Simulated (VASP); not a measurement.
# BN (P6_3/mmc) in VASP: a series of runs, part 3 of 3

VASP 6.6.1. The steps go on from the part before.

### 5 Relaxation of cell and atoms, PBEsol+D3(BJ), target pressure 6 GPa, at which the enthalpy is minimised

This run uses another cell than the first one, of 7.98 Å³/atom.

File INCAR:

```
SYSTEM = BN
  PREC = Accurate
  ENCUT = 600
  EDIFF = 1E-7
  ISMEAR = 0
  SIGMA = 0.01
  LREAL = .False.
  LASPH = .True.
  NELM = 120
  ALGO = Normal
  ISIF = 3
  LWAVE = .False.
  LCHARG = .False.
  GGA = PS
  IVDW = 12
  IBRION = 2
  NSW = 80
  EDIFFG = -0.002
  PSTRESS = 60.0
  GGA_COMPAT = .False.
  NELMIN = 4
```

File KPOINTS:

```
regular mesh
0
Gamma
  12 12 4
  0 0 0
```

File POSCAR:

```
BN
1.0
    2.4928764231      0.0000000000      0.0000000000
   -1.2464382115      2.1588943109      0.0000000000
    0.0000000000      0.0000000000      5.9278223188
B N
2 2
Direct
    0.3333333333      0.6666666667      0.0000000000
    0.6666666667      0.3333333333      0.5000000000
    0.6666666667      0.3333333333      0.0000000000
    0.3333333333      0.6666666667      0.5000000000
```

Started as:

```bash
$ cat potpaw_PBE.64/B/POTCAR potpaw_PBE.64/N/POTCAR > POTCAR
$ mpirun -np 1 vasp_std > vasp.out
```

Wall time 1.8 min (1 thread of Intel Xeon 8481C, shared host); peak memory 0.17 GiB.

The run converged. Its results:

```yaml
Free_energy: -36.9188 eV
Relaxed_volume: 7.73 Å³/atom
Relaxed_cell: a = 2.490 Å, b = 2.490 Å, c = 5.759 Å, α = 90.00°, β = 90.00°, γ = 120.00°
Space_group_after_relaxing_to_0.1_Å: P6_3/mmc (No. 194)
Energy_change_on_relaxing_the_run_minimises_the_enthalpy: +7.3 meV/atom
Ionic_steps: 9
Pressure_after_relaxing: 6.0 GPa
Band_gap_on_the_k_mesh: 3.99 eV (least direct gap 4.23 eV)
Dispersion_energy_per_atom: -0.117 eV
```

Step by step:
```csv
step,energy change (eV),largest force (eV/Å),pressure (GPa),volume (Å³)
1,0.0000,0.0000,4.13,31.90
2,0.0151,0.0000,7.71,31.48
3,0.0081,0.0000,6.27,31.64
4,0.0126,0.0000,6.23,31.46
5,0.0270,0.0000,6.18,30.99
6,0.0305,0.0000,6.18,30.90
7,0.0299,0.0000,6.18,30.91
8,0.0275,0.0000,5.57,30.98
9,0.0292,0.0000,6.01,30.93
```

Final structure:
```xyz
4
Lattice="2.4903 0.0000 0.0000 -1.2451 2.1566 0.0000 0.0000 0.0000 5.7593" Properties=species:S:1:pos:R:3 pbc="T T T"
B     0.0000    1.4378    0.0000
B     1.2451    0.7189    2.8797
N     1.2451    0.7189    0.0000
N     0.0000    1.4378    2.8797
```

Levels at points of the mesh, in eV from the valence-band top:
| k point | band 4 | band 5 | band 6 | band 7 | band 8 | band 9 | band 10 | band 11 | band 12 |
| --- | --- | --- | --- | --- | --- | --- | --- | --- | --- |
| (0.00, 0.00, 0.00) | -3.18 | -1.41 | -1.41 | -1.27 | -1.27 | 6.21 | 11.42 | 11.42 | 11.84 |
| (0.50, 0.00, 0.00) | -8.95 | -4.32 | -4.09 | -2.20 | -0.22 | 4.01 | 6.42 | 9.73 | 9.77 |
| (0.00, 0.00, 0.50) | -5.50 | -1.34 | -1.34 | -1.34 | -1.34 | 9.39 | 9.39 | 11.60 | 11.60 |
| (0.50, 0.00, 0.50) | -9.08 | -4.21 | -4.21 | -1.06 | -1.06 | 4.55 | 4.55 | 10.03 | 10.03 |

Caveat: the cell is relaxed towards a set pressure, so the run minimises the enthalpy, not the energy; the PAW data sets were made with another functional, which shifts forces and pressure a little. A k mesh can miss the band edges.

### 6 Single point, PBEsol+D3(BJ)

This run uses another cell than the first one, of 8.44 Å³/atom.

File INCAR:

```
SYSTEM = BN
ALGO = Normal
EDIFF = 1E-6
ENCUT = 600
GGA = PS
GGA_COMPAT = .FALSE.
ISIF = 2
ISMEAR = 0
IVDW = 12
LASPH = .TRUE.
LCHARG = .TRUE.
LELF = .TRUE.
LREAL = .FALSE.
LVHAR = .TRUE.
LWAVE = .FALSE.
NBANDS = 16
NELM = 120
PREC = Accurate
SIGMA = 0.01
```

File KPOINTS:

```
k-points
0
G
  12 12 4
  0 0 0
```

File POSCAR:

```
BN
1.0
    2.4984497714      0.0000000000      0.0000000000
   -1.2492248857      2.1637209721      0.0000000000
    0.0000000000      0.0000000000      6.2478362865
B N
2 2
Direct
    0.3333333333      0.6666666667      0.0000000000
    0.6666666667      0.3333333333      0.5000000000
    0.6666666667      0.3333333333      0.0000000000
    0.3333333333      0.6666666667      0.5000000000
```

Potentials or basis: VASP PAW PBE potentials, release 64 (B, N).

Started as:

```bash
$ cat potpaw_PBE.64/B/POTCAR potpaw_PBE.64/N/POTCAR > POTCAR
$ mpirun -np 1 vasp_std > vasp.out
```

OUTCAR:

```text
SYSTEM = BN
   EDIFF = 1E-6
   ENCUT = 600
   GGA = PS
   ISIF = 2
   ISMEAR = 0
   IVDW = 12
   LASPH = .TRUE.
   LREAL = .FALSE.
   NELM = 120
   PREC = Accurate
 IVDW          = 12

 ion  position               nearest neighbor table
   1  0.333  0.667  0.000-   3 1.44   3 1.44   3 1.44
   2  0.667  0.333  0.500-   4 1.44   4 1.44   4 1.44
   3  0.667  0.333  0.000-   1 1.44   1 1.44   1 1.44
   4  0.333  0.667  0.500-   2 1.44   2 1.44   2 1.44

  LATTYP: Found a hexagonal cell.
 ALAT       =     2.4984497714
 C/A-ratio  =     2.5006851681

  Lattice vectors:

 A1 = (   2.4984497714,   0.0000000000,   0.0000000000)
 A2 = (  -1.2492248857,   2.1637209721,   0.0000000000)
 A3 = (   0.0000000000,   0.0000000000,   6.2478362865)

Analysis of symmetry for initial positions (statically):
=====================================================================
 Subroutine PRICEL returns:
 Original cell was already a primitive cell.

 Routine SETGRP: Setting up the symmetry group for a
 hexagonal supercell.

 Subroutine GETGRP returns: Found 24 space group operations
 (whereof 12 operations were pure point group operations)
 out of a pool of 24 trial point group operations.

The static configuration has the point symmetry D_3h.
 The point group associated with its full space group is D_6h.

Analysis of symmetry for dynamics (positions and initial velocities):
=====================================================================
 Subroutine PRICEL returns:
 Original cell was already a primitive cell.

 Routine SETGRP: Setting up the symmetry group for a
 hexagonal supercell.

 Subroutine GETGRP returns: Found 24 space group operations
 (whereof 12 operations were pure point group operations)
 out of a pool of 24 trial point group operations.

The dynamic configuration has the point symmetry D_3h.
 The point group associated with its full space group is D_6h.

[... 123 lines left out ...]
  volume/ion in A,a.u.               =       8.44        56.98
  Fermi-wavevector in a.u.,A,eV,Ry     =   1.276187  2.411644 22.159173  1.628653
  Thomas-Fermi vector in A             =   2.408857
   LORBIT       =      0    0 simple, 1 ext, 2 COOP (PROOUT), +10 PAW based schemes
   GGA     = PS    functional components
   LHFCALC =     F    Hartree Fock is set to
   AEXX    =    0.0000 exact exchange contribution
   IVDW    =    12    specifies the selected vdW correction
   LEPSILON=     F    determine dielectric tensor
   LRPA    =     F    only Hartree local field effects (RPA)
 non-spin polarized calculation
 Gauss-broadening in eV      SIGMA  =   0.01
  energy-cutoff  :      600.00
  volume of cell :       33.78
 maximum number of plane-waves:      1155
 NGX is ok and might be reduce to    20

 number of electron      16.0000000 magnetization

 Free energy of the ion-electron system (eV)
  ---------------------------------------------------
  ext. energy  EPLUGINS =         0.00000000
  ---------------------------------------------------
  free energy    TOTEN  =       -36.54539848 eV

  energy without entropy =      -36.54539848  energy(sigma->0) =      -36.54539848

 E-fermi :   2.8998     XC(G=0): -10.7233

 val. band max:        2.7856755887   @ k =   0.3333   0.2500   0.0000
 cond. band min:       6.8235852526   @ k =   0.5000   0.0000   0.0000
 fundamental gap:      4.0379096639
 Fermi energy:         2.8997883559

 k-point     1 :       0.0000    0.0000    0.0000
  band No.  band energies     occupation
      1     -15.1579      2.00000
      2     -14.6837      2.00000
      3      -3.9035      2.00000
      4      -1.0146      2.00000
      5       1.4218      2.00000
      6       1.4218      2.00000
[... 433 lines left out ...]
      3      -4.1948      2.00000
      4      -4.0895      2.00000
      5      -0.8586      2.00000
      6      -0.7819      2.00000
[... 8 lines left out ...]
     15      19.7967      0.00000
     16      21.3563      0.00000

 [... further k-points ...]

------------------------ aborting loop because EDIFF is reached ----------------------------------------

 Edisp (eV)   -0.43115

 E8    (eV) :    -0.2150

  FORCE on cell =-STRESS in cart. coord.  units (eV):
  Direction    XX          YY          ZZ          XY          YZ          ZX
  --------------------------------------------------------------------------------------
  -------------------------------------------------------------------------------------
  Total       0.27713     0.27713     0.15149     0.00000    -0.00000     0.00000
  in kB      13.14595    13.14595     7.18626     0.00000    -0.00000     0.00000
  external pressure =       11.16 kB  Pullay stress =        0.00 kB

 VOLUME and BASIS-vectors are now :
 -----------------------------------------------------------------------------
  energy-cutoff  :      600.00
  volume of cell :       33.78
      direct lattice vectors                 reciprocal lattice vectors
     2.498449771  0.000000000  0.000000000     0.400248190  0.231083401  0.000000000
    -1.249224886  2.163720972  0.000000000     0.000000000  0.462166801  0.000000000
     0.000000000  0.000000000  6.247836287     0.000000000  0.000000000  0.160055410

 POSITION                                       TOTAL-FORCE (eV/Angst)
 -----------------------------------------------------------------------------------
     -0.00000      1.44248      0.00000         0.000000     -0.000000      0.000000
      1.24922      0.72124      3.12392        -0.000000      0.000000      0.000000
      1.24922      0.72124      0.00000        -0.000000      0.000000      0.000000
     -0.00000      1.44248      3.12392         0.000000     -0.000000      0.000000
 -----------------------------------------------------------------------------------
    total drift:                               -0.000000      0.000000      0.000000

  FREE ENERGIE OF THE ION-ELECTRON SYSTEM (eV)
  ---------------------------------------------------
  free  energy   TOTEN  =       -36.9765466477 eV

  energy  without entropy=      -36.9765466477  energy(sigma->0) =      -36.97654665
```

OSZICAR:

```text
N       E                     dE             d eps       ncg     rms          rms(c)
DAV:   1     0.530276851499E+02    0.53028E+02   -0.87696E+03  1824   0.105E+03
DAV:   2    -0.364392457671E+02   -0.89467E+02   -0.81753E+02  2536   0.248E+02
DAV:   3    -0.399171134382E+02   -0.34779E+01   -0.34617E+01  2368   0.481E+01
DAV:   4    -0.399366089122E+02   -0.19495E-01   -0.19494E-01  2328   0.380E+00
DAV:   5    -0.399367566332E+02   -0.14772E-03   -0.14772E-03  2368   0.323E-01    0.110E+01
DAV:   6    -0.369083456162E+02    0.30284E+01   -0.46207E+00  2352   0.176E+01    0.501E+00
DAV:   7    -0.366271914848E+02    0.28115E+00   -0.54907E-01  2432   0.554E+00    0.309E+00
DAV:   8    -0.365498864889E+02    0.77305E-01   -0.20021E-01  2408   0.310E+00    0.465E-01
DAV:   9    -0.365449385519E+02    0.49479E-02   -0.14067E-02  2168   0.104E+00    0.180E-01
DAV:  10    -0.365453497181E+02   -0.41117E-03   -0.94707E-04  2208   0.239E-01    0.293E-02
DAV:  11    -0.365453932334E+02   -0.43515E-04   -0.54682E-05  2288   0.617E-02    0.189E-02
DAV:  12    -0.365453984532E+02   -0.52199E-05   -0.13901E-05  2096   0.276E-02    0.178E-03
DAV:  13    -0.365453984808E+02   -0.27575E-07   -0.35921E-07  1744   0.482E-03
   1 F= -.36976547E+02 E0= -.36976547E+02  d E =-.329273E-60
```

It took 28 s on 1 thread of Intel Xeon 8481C, shared host; peak memory 0.18 GiB.

Results:

- Free energy: -36.9765 eV
- Pressure: 1.1 GPa
- Band gap on the k mesh: 4.04 eV (least direct gap 4.39 eV)
- Dispersion energy per atom: -0.108 eV

Caveat: the PAW data sets were made with another functional, which shifts forces and pressure a little. A k mesh can miss the band edges.

### 7 Overview

| task | cell | gap on the mesh (eV) | pressure (GPa) |
| --- | --- | --- | --- |
| single point | a = 2.497, b = 2.497, c = 6.121 Å, angles 90.0, 90.0, 120.0°, 4 atoms | 4.01 | 2.1 |
| relaxation of cell and atoms | relaxed to 1 GPa from a = 2.501, b = 2.501, c = 6.414 Å, angles 90.0, 90.0, 120.0°, 4 atoms | 4.02 | 1.0 |
| single point | a = 2.493, b = 2.493, c = 5.928 Å, angles 90.0, 90.0, 120.0°, 4 atoms | 3.99 | 4.1 |
| relaxation of cell and atoms | relaxed to 6 GPa from a = 2.493, b = 2.493, c = 5.928 Å, angles 90.0, 90.0, 120.0°, 4 atoms | 3.99 | 6.0 |
| single point | a = 2.498, b = 2.498, c = 6.248 Å, angles 90.0, 90.0, 120.0°, 4 atoms | 4.04 | 1.1 |

Alike in all rows: level PBEsol+D3(BJ); potentials or basis VASP PAW PBE potentials, release 64 (B, N); no spin polarisation; k mesh 12 × 12 × 4; cutoff (eV) 600; smearing gaussian 0.01 eV.

Caveats: the PAW data sets were made with another functional, which shifts forces and pressure a little; the cell is relaxed towards a set pressure, so the run minimises the enthalpy, not the energy (at least some runs); the cell stands under pressure (at least some runs).

Absolute energies hang on the potentials; compare differences alone.
